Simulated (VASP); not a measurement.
# Co (P-3m1) in VASP: notebook, part 2 of 2

VASP 6.6.1.

### 4 Single point, PBEsol, collinear spin, ferromagnetic start

INCAR

```
ALGO = Normal
EDIFF = 1E-6
ENCUT = 600
GGA = PS
GGA_COMPAT = False
ISIF = 2
ISMEAR = -1
ISPIN = 2
LASPH = True
LCHARG = False
LMAXMIX = 4
LORBIT = 11
LREAL = False
LWAVE = False
MAGMOM = 2.5 2.5
NBANDS = 20
NELM = 200
PREC = Accurate
SIGMA = 0.15
```

KPOINTS

```
k-points
0
Gamma
  16 16 9
```

POSCAR

```
Co
1.0
    2.4873650000      0.0000000000      0.0000000000
   -1.2436820000      2.1541210000      0.0000000000
    0.0000000000      0.0000000000      4.0632900000
Co
2
Direct
    0.6666666667      0.3333333333      0.2598610000
    0.3333333333      0.6666666667      0.7401390000
```

Potentials or basis: VASP PAW PBE potentials, release 64 (Co).

Run with:

```
cat potpaw_PBE.64/Co/POTCAR > POTCAR
mpirun -np 1 vasp_std > vasp.out
```

OUTCAR:

```text
EDIFF = 1E-6
   ENCUT = 600
   GGA = PS
   ISIF = 2
   ISMEAR = -1
   ISPIN = 2
   LASPH = True
   LORBIT = 11
   LREAL = False
   NELM = 200
   PREC = Accurate

 ion  position               nearest neighbor table
   1  0.667  0.333  0.260-   2 2.42   2 2.42   2 2.42   2 2.55   2 2.55   2 2.55
   2  0.333  0.667  0.740-   1 2.42   1 2.42   1 2.42   1 2.55   1 2.55   1 2.55

  LATTYP: Found a hexagonal cell.
 ALAT       =     2.4873650000
 C/A-ratio  =     1.6335720733

  Lattice vectors:

 A1 = (   2.4873650000,   0.0000000000,   0.0000000000)
 A2 = (  -1.2436820000,   2.1541210000,   0.0000000000)
 A3 = (   0.0000000000,   0.0000000000,   4.0632900000)

Analysis of symmetry for initial positions (statically):
=====================================================================
 Subroutine PRICEL returns:
 Original cell was already a primitive cell.

 Routine SETGRP: Setting up the symmetry group for a
 hexagonal supercell.

[... 748 lines left out ...]
      3       8.9495      0.99932
      4       9.0490      0.99869
      5       9.0490      0.99869
      6       9.3670      0.98915
[... 541 lines left out ...]
     19      30.9679      0.00000
     20      38.9070      0.00000

 [... further k-points ...]

------------------------ aborting loop because EDIFF is reached ----------------------------------------

  FORCE on cell =-STRESS in cart. coord.  units (eV):
  Direction    XX          YY          ZZ          XY          YZ          ZX
  --------------------------------------------------------------------------------------
  -------------------------------------------------------------------------------------
  Total       -1.3158314     -1.3158311     -1.5051705     -0.0000003     -0.0000000     -0.0000000
  in kB      -96.8330012    -96.8329762   -110.7666075     -0.0000225     -0.0000000     -0.0000000
  external PRESSURE =    -101.4775283 kB  Pullay stress =       0.0000000 kB

 VOLUME and BASIS-vectors are now :
 -----------------------------------------------------------------------------
  energy-cutoff  :      600.00
  volume of cell :       21.77
      direct lattice vectors                 reciprocal lattice vectors
     2.487365000  0.000000000  0.000000000     0.402031869  0.232113145  0.000000000
    -1.243682000  2.154121000  0.000000000     0.000000000  0.464226476  0.000000000
     0.000000000  0.000000000  4.063290000     0.000000000  0.000000000  0.246105988

 POSITION                                       TOTAL-FORCE (eV/Angst)
 -----------------------------------------------------------------------------------
      1.24368      0.71804      1.05589        -0.000000      0.000000     -0.497915
      0.00000      1.43608      3.00740         0.000000     -0.000000      0.497915
 -----------------------------------------------------------------------------------
    total drift:                               -0.000000      0.000000      0.000000

  FREE ENERGIE OF THE ION-ELECTRON SYSTEM (eV)
  ---------------------------------------------------
  free  energy   TOTEN  =       -15.4821884099 eV

  energy  without entropy=      -15.3281845991  energy(sigma->0) =      -15.40518650

 total charge

# of ion       s       p       d       tot
------------------------------------------
    1        0.489   0.523   7.259   8.271
    2        0.489   0.523   7.259   8.271
--------------------------------------------------
tot          0.978   1.047  14.517  16.542

 magnetization (x)

# of ion       s       p       d       tot
------------------------------------------
    1       -0.014  -0.048   1.659   1.597
    2       -0.014  -0.048   1.659   1.597
--------------------------------------------------
tot         -0.028  -0.097   3.318   3.194
```

OSZICAR:

```text
N       E                     dE             d eps       ncg     rms          rms(c)
DAV:   1     0.904913316282E+02    0.90491E+02   -0.88364E+03 19696   0.133E+03
DAV:   2    -0.127139757378E+02   -0.10321E+03   -0.93007E+02 18956   0.230E+02
DAV:   3    -0.177181713377E+02   -0.50042E+01   -0.47972E+01 21192   0.608E+01
DAV:   4    -0.177926894437E+02   -0.74518E-01   -0.74464E-01 22452   0.655E+00
DAV:   5    -0.177950592406E+02   -0.23698E-02   -0.23697E-02 21692   0.115E+00    0.162E+01
DAV:   6    -0.159764169529E+02    0.18186E+01   -0.85176E+00 21304   0.603E+01    0.692E+00
DAV:   7    -0.155247383500E+02    0.45168E+00   -0.13460E+00 21892   0.219E+01    0.376E+00
DAV:   8    -0.154986614555E+02    0.26077E-01   -0.16385E-02 27348   0.139E+00    0.156E+00
DAV:   9    -0.154838398106E+02    0.14822E-01   -0.26959E-03 31188   0.917E-01    0.453E-01
DAV:  10    -0.154822267030E+02    0.16131E-02   -0.51816E-04 23600   0.247E-01    0.689E-02
DAV:  11    -0.154821968095E+02    0.29894E-04   -0.38239E-05 26724   0.849E-02    0.297E-02
DAV:  12    -0.154821909541E+02    0.58554E-05   -0.54068E-06 20416   0.191E-02    0.175E-02
DAV:  13    -0.154821882483E+02    0.27058E-05   -0.12794E-06 13464   0.126E-02    0.739E-03
DAV:  14    -0.154821884099E+02   -0.16158E-06   -0.44051E-07 11176   0.572E-03
   1 F= -.15482188E+02 E0= -.15405187E+02  d E =-.154004E+00  mag=     3.1661
```

stdout:

```text
POSCAR found type information on POSCAR Co
 POSCAR found :  1 types and       2 ions
 scaLAPACK will be used
 -----------------------------------------------------------------------------
|                                                                             |
|                                                                             |
|     You enforced a specific xc type in the INCAR file but a different       |
|     I HOPE YOU KNOW WHAT YOU ARE DOING!                                     |
|                                                                             |
 -----------------------------------------------------------------------------

 LDA part: xc-table for (Slater+PW92), standard interpolation
 POSCAR, INCAR and KPOINTS ok, starting setup
 FFT: planning ... GRIDC
 FFT: planning ... GRID_SOFT
 FFT: planning ... GRID
 WAVECAR not read
 entering main loop
```

It took 2.7 min on 1 thread of Oxide Virtual Turin-like, shared host; peak memory 0.25 GiB.

Results:

| Quantity | Value |
| --- | --- |
| Free energy | -15.4822 eV |
| Pressure | -10.1 GPa |
| Largest force | 0.498 eV/Å |
| Net moment | 3.17 μB per cell |
| Site moments | Co +1.60 μB |
| Valence electrons inside the program's atomic spheres | Co 8.27 |

Forces on the atoms (eV/Å):
```
Co   0.000  0.000 -0.498
Co   0.000  0.000  0.498
```

Stress tensor (GPa, compression positive):
```
 -9.68   0.00   0.00
  0.00  -9.68   0.00
  0.00   0.00 -11.08
```

Levels at points of the mesh, in eV from the Fermi level:
Spin up:
```
           k point  band 8  band 9  band 10  band 11  band 12  band 13  band 14  band 15
(0.00, 0.00, 0.00)   -1.87   -1.87    -0.80    -0.80    -0.23     6.11    21.99    24.62
(0.50, 0.00, 0.00)   -0.66   -0.63    -0.48     1.30     3.30     9.38    10.35    12.50
```
Spin down:
| k point | band 4 | band 5 | band 6 | band 7 | band 8 | band 9 | band 10 | band 11 |
| --- | --- | --- | --- | --- | --- | --- | --- | --- |
| (0.00, 0.00, 0.00) | -0.99 | -0.99 | -0.68 | -0.68 | -0.19 | -0.12 | -0.12 | 1.03 |
| (0.50, 0.00, 0.00) | -1.80 | -1.11 | -1.07 | -0.67 | 1.16 | 1.26 | 1.33 | 2.51 |

Caveat: the cell stands under tension; the PAW data sets were made with another functional, which shifts forces and pressure a little.

### 5 Single point, PBEsol, collinear spin, ferromagnetic start

INCAR

```
SYSTEM = Co
ALGO = Normal
EDIFF = 1E-6
ENCUT = 600
GGA = PS
GGA_COMPAT = .False.
ISIF = 2
ISMEAR = -1
ISPIN = 2
LASPH = .True.
LCHARG = .True.
LELF = .True.
LMAXMIX = 4
LORBIT = 11
LREAL = .False.
LVHAR = .True.
LWAVE = .False.
MAGMOM = 2.5 2.5
NBANDS = 20
NELM = 200
PREC = Accurate
SIGMA = 0.15
```

KPOINTS

```
k-points
0
Gamma
  16 16 9
  0 0 0
```

POSCAR

```
Co
1.0
    2.5495491250      0.0000000000      0.0000000000
   -1.2747740500      2.2079740250      0.0000000000
    0.0000000000      0.0000000000      3.8674979179
Co
2
Direct
    0.6666666667      0.3333333333      0.2598610000
    0.3333333333      0.6666666667      0.7401390000
```

Run with:

```
cat potpaw_PBE.64/Co/POTCAR > POTCAR
mpirun -np 1 vasp_std > vasp.out
```

Wall time 4.4 min (1 thread of Oxide Virtual Turin-like, shared host); peak memory 0.24 GiB.

Results (log left out):

* Free energy: -15.4283 eV
* Pressure: -9.2 GPa
* Largest force: 0.671 eV/Å
* Net moment: 3.14 μB per cell
* Site moments: Co +1.58 μB
* Valence electrons inside the program's atomic spheres: Co 8.28

Forces in eV/Å, atoms in the order of the input:
```
Co   0.000  0.000 -0.671
Co   0.000  0.000  0.671
```

Stress tensor (GPa, compression positive):
```
-14.86   0.00   0.00
  0.00 -14.86   0.00
  0.00   0.00   2.08
```

Levels at points of the mesh, in eV from the Fermi level:
Spin up:
| k point | band 8 | band 9 | band 10 | band 11 | band 12 | band 13 | band 14 | band 15 |
| --- | --- | --- | --- | --- | --- | --- | --- | --- |
| (0.00, 0.00, 0.00) | -2.02 | -2.02 | -0.72 | -0.72 | 0.64 | 7.23 | 21.04 | 23.03 |
| (0.50, 0.00, 0.00) | -0.85 | -0.65 | -0.39 | 1.13 | 3.03 | 9.91 | 10.90 | 13.00 |
Spin down:
```tsv
k point	band 5	band 6	band 7	band 8	band 9	band 10
(0.00, 0.00, 0.00)	-0.70	-0.70	-0.65	-0.34	-0.34	0.68
(0.50, 0.00, 0.00)	-1.44	-0.86	-0.37	0.97	1.21	1.40
```

Caveat: the stress differs along the axes, from -15 to 2 GPa; the PAW data sets were made with another functional, which shifts forces and pressure a little.

### 6 Overview

| cell | gap on the mesh (eV) | pressure (GPa) | moment (μB) | largest force (eV/Å) |
| --- | --- | --- | --- | --- |
| a = 2.363, b = 2.363, c = 4.502 Å, angles 90.0, 90.0, 120.0°, 2 atoms | none | -3.0 | 3.23 | 0.23 |
| a = 2.425, b = 2.425, c = 4.274 Å, angles 90.0, 90.0, 120.0°, 2 atoms | none | -8.2 | 3.21 | 0.34 |
| a = 2.487, b = 2.487, c = 4.063 Å, angles 90.0, 90.0, 120.0°, 2 atoms | none | -10.1 | 3.17 | 0.50 |
| a = 2.550, b = 2.550, c = 3.867 Å, angles 90.0, 90.0, 120.0°, 2 atoms | none | -9.2 | 3.14 | 0.67 |

Alike in all rows: task single point; level PBEsol; potentials or basis VASP PAW PBE potentials, release 64 (Co); spin collinear, ferromagnetic start; k mesh 16 × 16 × 9; cutoff (eV) 600; smearing fermi-dirac 0.15 eV.

Caveats: the PAW data sets were made with another functional, which shifts forces and pressure a little; the stress differs along the axes, from -31 to 11 GPa (at least some runs); the stress differs along the axes, from -23 to -1 GPa (at least some runs); the cell stands under tension (at least some runs); the stress differs along the axes, from -15 to 2 GPa (at least some runs).

Absolute energies hang on the potentials; compare differences alone.
